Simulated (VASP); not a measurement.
# Ge4N3 (Pm-3m) in VASP: relaxation of cell and atoms with PBE

Aim: the relaxation of cell and atoms of Ge4N3 with PBE.

Program: VASP 6.6.1. These are calculated values, not measurements. Logs are shortened: lines on timing, memory, paths and dates and some standing lists are left out, and cuts for length are marked.

### Step 1. The cell of the first run

Symmetry: Pm-3m, No. 221, cubic system. The conventional cell has a = 4.923 Å, b = 4.923 Å, c = 4.923 Å, α = 90.00°, β = 90.00°, γ = 90.00°. Ge (site symmetry 4/mmm) has 2 Ge at 2.46 Å and 4 N at 2.46 Å within 3.3 Å. Ge (site symmetry m-3m) has 6 Ge at 2.46 Å within 3.3 Å. Within 3.3 Å of N (site symmetry 4/mmm) lie 4 Ge at 2.46 Å.

The cell was generated, and may not be a known phase.

### Step 2. Relaxation of cell and atoms, PBE

Contents of INCAR:

```
PREC = Accurate
ENCUT = 600
EDIFF = 1E-7
ISMEAR = 0
SIGMA = 0.2
LREAL = False
LASPH = True
NELM = 120
ALGO = Normal
ISIF = 3
LWAVE = False
LCHARG = False
GGA = PE
IBRION = 2
NSW = 36
EDIFFG = -0.08
GGA_COMPAT = False
NELMIN = 4
```

Contents of KPOINTS:

```
Automatic mesh
0
Gamma
  3 3 3
```

Contents of POSCAR:

```
Ge4N3
1.0
    4.9230970600      0.0000000000      0.0000000000
    0.0000000000      4.9230970600      0.0000000000
    0.0000000000      0.0000000000      4.9230970600
Ge N
4 3
Direct
    0.0000000000      0.5000000000      0.5000000000
    0.5000000000      0.0000000000      0.5000000000
    0.5000000000      0.5000000000      0.0000000000
    0.5000000000      0.5000000000      0.5000000000
    0.5000000000      0.0000000000      0.0000000000
    0.0000000000      0.5000000000      0.0000000000
    0.0000000000      0.0000000000      0.5000000000
```

Potentials or basis: VASP PAW PBE potentials, release 64 (Ge_d, N).

The run is started by

```
> cat potpaw_PBE.64/Ge_d/POTCAR potpaw_PBE.64/N/POTCAR > POTCAR
> mpirun -np 1 vasp_std > vasp.out
```

OUTCAR:

```text
PREC = Accurate
   ENCUT = 600
   EDIFF = 1E-7
   ISMEAR = 0
   LREAL = False
   LASPH = True
   NELM = 120
   ISIF = 3
   GGA = PE
   IBRION = 2
   NSW = 36
   EDIFFG = -0.08
   NELMIN = 4

 ion  position               nearest neighbor table
   1  0.000  0.500  0.500-   4 2.46   4 2.46
   2  0.500  0.000  0.500-   4 2.46   4 2.46
   3  0.500  0.500  0.000-   4 2.46   4 2.46
   4  0.500  0.500  0.500-   1 2.46   2 2.46   3 2.46   3 2.46   2 2.46   1 2.46
   5  0.500  0.000  0.000-
   6  0.000  0.500  0.000-
   7  0.000  0.000  0.500-

  LATTYP: Found a simple cubic cell.
 ALAT       =     4.9230970600

  Lattice vectors:

 A1 = (   4.9230970600,   0.0000000000,   0.0000000000)
 A2 = (   0.0000000000,   4.9230970600,   0.0000000000)
 A3 = (   0.0000000000,   0.0000000000,   4.9230970600)

Analysis of symmetry for initial positions (statically):
=====================================================================
 Subroutine PRICEL returns:
 Original cell was already a primitive cell.

 Routine SETGRP: Setting up the symmetry group for a
 simple cubic supercell.

 Subroutine GETGRP returns: Found 48 space group operations
 (whereof 48 operations were pure point group operations)
 out of a pool of 48 trial point group operations.

The static configuration has the point symmetry O_h .

Analysis of symmetry for dynamics (positions and initial velocities):
=====================================================================
 Subroutine PRICEL returns:
 Original cell was already a primitive cell.

 Routine SETGRP: Setting up the symmetry group for a
 simple cubic supercell.

 Subroutine GETGRP returns: Found 48 space group operations
 (whereof 48 operations were pure point group operations)
 out of a pool of 48 trial point group operations.

The dynamic configuration has the point symmetry O_h .

 Subroutine INISYM returns: Found 48 space group operations
 (whereof 48 operations are pure point group operations),
 and found     1 'primitive' translations

----------------------------------------------------------------------------------------

                                     Primitive cell

  volume of cell :     119.3205

  direct lattice vectors                    reciprocal lattice vectors
     4.923097060  0.000000000  0.000000000     0.203124169  0.000000000  0.000000000
     0.000000000  4.923097060  0.000000000     0.000000000  0.203124169  0.000000000
     0.000000000  0.000000000  4.923097060     0.000000000  0.000000000  0.203124169

  length of vectors
     4.923097060  4.923097060  4.923097060     0.203124169  0.203124169  0.203124169

  position of ions in fractional coordinates (direct lattice)
     0.000000000  0.500000000  0.500000000
     0.500000000  0.000000000  0.500000000
     0.500000000  0.500000000  0.000000000
     0.500000000  0.500000000  0.500000000
     0.500000000  0.000000000  0.000000000
     0.000000000  0.500000000  0.000000000
     0.000000000  0.000000000  0.500000000

  ion indices of the primitive-cell ions
   primitive index   ion index
                 1           1
                 2           2
                 3           3
                 4           4
                 5           5
                 6           6
                 7           7

----------------------------------------------------------------------------------------
[... 58 lines left out ...]
   TEBEG  =    0.0;   TEEND  =   0.0 temperature during run
   PSTRESS=    0.0 pullay stress
   NELECT =      71.0000    total number of electrons
   NUPDOWN=      -1.0000    fix difference up-down
   EMIN   =  10.00;   EMAX   =-10.00  energy-range for DOS
   EFERMI =   0.00;   METHOD = LEGACY
   ISMEAR =     0;   SIGMA  =   0.20  broadening in eV -4-tet -1-fermi 0-gaus
   EFERMI_NEDOS =   21; number of points for ismear=-14 and -15
   IALGO  =     38    algorithm
   IMIX   =      4    mixing-type and parameters
     AMIX     =   0.40;   BMIX     =  1.00
     AMIX_MAG =   1.60;   BMIX_MAG =  1.00
  volume/ion in A,a.u.               =      17.05       115.03
  Fermi-wavevector in a.u.,A,eV,Ry     =   1.376964  2.602084 25.797048  1.896030
  Thomas-Fermi vector in A             =   2.502161
   LORBIT       =      0    0 simple, 1 ext, 2 COOP (PROOUT), +10 PAW based schemes
   GGA     = PE    functional components
   LHFCALC =     F    Hartree Fock is set to
   AEXX    =    0.0000 exact exchange contribution
   IVDW    =     0    specifies the selected vdW correction
   LEPSILON=     F    determine dielectric tensor
   LRPA    =     F    only Hartree local field effects (RPA)
 conjugate gradient relaxation of ions
 non-spin polarized calculation
 Gauss-broadening in eV      SIGMA  =   0.20
  energy-cutoff  :      600.00
  volume of cell :      119.32
 maximum number of plane-waves:      3998
 NGX is ok and might be reduce to    40

--------------------------------------- Ionic step        1  -------------------------------------------

 number of electron      71.0000025 magnetization

 Free energy of the ion-electron system (eV)
  ---------------------------------------------------
  ext. energy  EPLUGINS =         0.00000000
  ---------------------------------------------------
  free energy    TOTEN  =       -31.83609022 eV

  energy without entropy =      -31.68507089  energy(sigma->0) =      -31.76058055

------------------------ aborting loop because EDIFF is reached ----------------------------------------

  FORCE on cell =-STRESS in cart. coord.  units (eV):
  Direction    XX          YY          ZZ          XY          YZ          ZX
  --------------------------------------------------------------------------------------
  -------------------------------------------------------------------------------------
  Total       -6.9334041     -6.9334041     -6.9334041      0.0000000     -0.0000000      0.0000000
  in kB      -93.0983322    -93.0983322    -93.0983322      0.0000000     -0.0000000      0.0000000
  external PRESSURE =     -93.0983322 kB  Pullay stress =       0.0000000 kB

 VOLUME and BASIS-vectors are now :
 -----------------------------------------------------------------------------
  energy-cutoff  :      600.00
  volume of cell :      119.32
      direct lattice vectors                 reciprocal lattice vectors
     4.923097060  0.000000000  0.000000000     0.203124169  0.000000000  0.000000000
     0.000000000  4.923097060  0.000000000     0.000000000  0.203124169  0.000000000
     0.000000000  0.000000000  4.923097060     0.000000000  0.000000000  0.203124169

 POSITION                                       TOTAL-FORCE (eV/Angst)
 -----------------------------------------------------------------------------------
      0.00000      2.46155      2.46155         0.000000      0.000000      0.000000
      2.46155      0.00000      2.46155         0.000000      0.000000      0.000000
      2.46155      2.46155      0.00000         0.000000      0.000000      0.000000
      2.46155      2.46155      2.46155         0.000000      0.000000      0.000000
      2.46155      0.00000      0.00000         0.000000      0.000000      0.000000
      0.00000      2.46155      0.00000         0.000000      0.000000      0.000000
      0.00000      0.00000      2.46155         0.000000      0.000000      0.000000
 -----------------------------------------------------------------------------------
    total drift:                               -0.000000      0.000000     -0.000000

  FREE ENERGIE OF THE ION-ELECTRON SYSTEM (eV)
  ---------------------------------------------------
  free  energy   TOTEN  =       -31.8360902240 eV

  energy  without entropy=      -31.6850708859  energy(sigma->0) =      -31.76058055

--------------------------------------- Ionic step        2  -------------------------------------------

 number of electron      70.9999965 magnetization

 Free energy of the ion-electron system (eV)
  ---------------------------------------------------
  ext. energy  EPLUGINS =         0.00000000
  ---------------------------------------------------
  free energy    TOTEN  =       -32.39436105 eV

  energy without entropy =      -32.25548644  energy(sigma->0) =      -32.32492374

 E-fermi :   4.7845     XC(G=0): -10.9366

 val. band max:        4.6615454009   @ k =   0.3333   0.0000   0.0000
 cond. band min:       4.8214720695   @ k =   0.3333   0.3333   0.0000
 fundamental gap:      0.1599266686
 Fermi energy:         4.7845383577

 k-point     1 :       0.0000    0.0000    0.0000
  band No.  band energies     occupation
      1     -20.3186      2.00000
      2     -20.3186      2.00000
      3     -20.0702      2.00000
      4     -20.0702      2.00000
      5     -20.0702      2.00000
      6     -19.9720      2.00000
[... 169 lines left out ...]
     41       8.5122      0.00000
     42       9.7248      0.00000

------------------------ aborting loop because EDIFF is reached ----------------------------------------

  FORCE on cell =-STRESS in cart. coord.  units (eV):
  Direction    XX          YY          ZZ          XY          YZ          ZX
  --------------------------------------------------------------------------------------
  -------------------------------------------------------------------------------------
  Total       -0.3854218     -0.3854218     -0.3854218      0.0000000     -0.0000000      0.0000000
  in kB       -5.9941119     -5.9941119     -5.9941119      0.0000000     -0.0000000      0.0000000
  external PRESSURE =      -5.9941119 kB  Pullay stress =       0.0000000 kB

 VOLUME and BASIS-vectors are now :
 -----------------------------------------------------------------------------
  energy-cutoff  :      600.00
  volume of cell :      103.02
      direct lattice vectors                 reciprocal lattice vectors
     4.687853326  0.000000000  0.000000000     0.213317254 -0.000000000  0.000000000
     0.000000000  4.687853326  0.000000000    -0.000000000  0.213317254  0.000000000
    -0.000000000 -0.000000000  4.687853326    -0.000000000 -0.000000000  0.213317254

 POSITION                                       TOTAL-FORCE (eV/Angst)
 -----------------------------------------------------------------------------------
     -0.00000      2.34393      2.34393         0.000000      0.000000      0.000000
      2.34393     -0.00000      2.34393         0.000000      0.000000      0.000000
      2.34393      2.34393      0.00000        -0.000000     -0.000000      0.000000
      2.34393      2.34393      2.34393         0.000000      0.000000      0.000000
      2.34393      0.00000      0.00000        -0.000000     -0.000000      0.000000
      0.00000      2.34393      0.00000        -0.000000     -0.000000      0.000000
     -0.00000     -0.00000      2.34393        -0.000000     -0.000000      0.000000
 -----------------------------------------------------------------------------------
    total drift:                               -0.000000      0.000000     -0.000000

  FREE ENERGIE OF THE ION-ELECTRON SYSTEM (eV)
  ---------------------------------------------------
  free  energy   TOTEN  =       -32.3943610507 eV

  energy  without entropy=      -32.2554864378  energy(sigma->0) =      -32.32492374

 reached required accuracy - stopping structural energy minimisation
```

Run time: 66 s. Hardware: 1 thread of Intel Xeon 8481C, shared host; peak memory 0.24 GiB.

Results:

```yaml
Free_energy: -32.3944 eV
Relaxed_volume: 14.72 Å³/atom
Relaxed_cell: a = 4.688 Å, b = 4.688 Å, c = 4.688 Å, α = 90.00°, β = 90.00°, γ = 90.00°
Space_group_after_relaxing_to_0.1_Å: Pm-3m (No. 221)
Energy_gained_by_relaxing: 79.8 meV/atom
Ionic_steps: 2
Pressure_after_relaxing: -0.6 GPa
Band_gap_on_the_k_mesh: zero (an odd number of electrons rules out a gap without spin polarisation)
```

The path:
| step | energy change (eV) | largest force (eV/Å) | pressure (GPa) | volume (Å³) |
| --- | --- | --- | --- | --- |
| 1 | 0.0000 | 0.0000 | -9.31 | 119.32 |
| 2 | -0.5583 | 0.0000 | -0.60 | 103.02 |

Final structure:
```
Ge N
1.0
     4.68785    0.00000    0.00000
     0.00000    4.68785    0.00000
     0.00000    0.00000    4.68785
Ge N
4 3
Cartesian
  0.0000 2.3439 2.3439
  2.3439 0.0000 2.3439
  2.3439 2.3439 0.0000
  2.3439 2.3439 2.3439
  2.3439 0.0000 0.0000
  0.0000 2.3439 0.0000
  0.0000 0.0000 2.3439
```

Caveat: the k points lie up to 0.45 Å⁻¹ apart in the final cell, too coarse for converged energies and pressures of a metal; an odd number of electrons without spin polarisation forces a metal; a magnetic or distorted state may lie lower.

The gap in the log of VASP goes by the Fermi energy; the results here count the filled bands.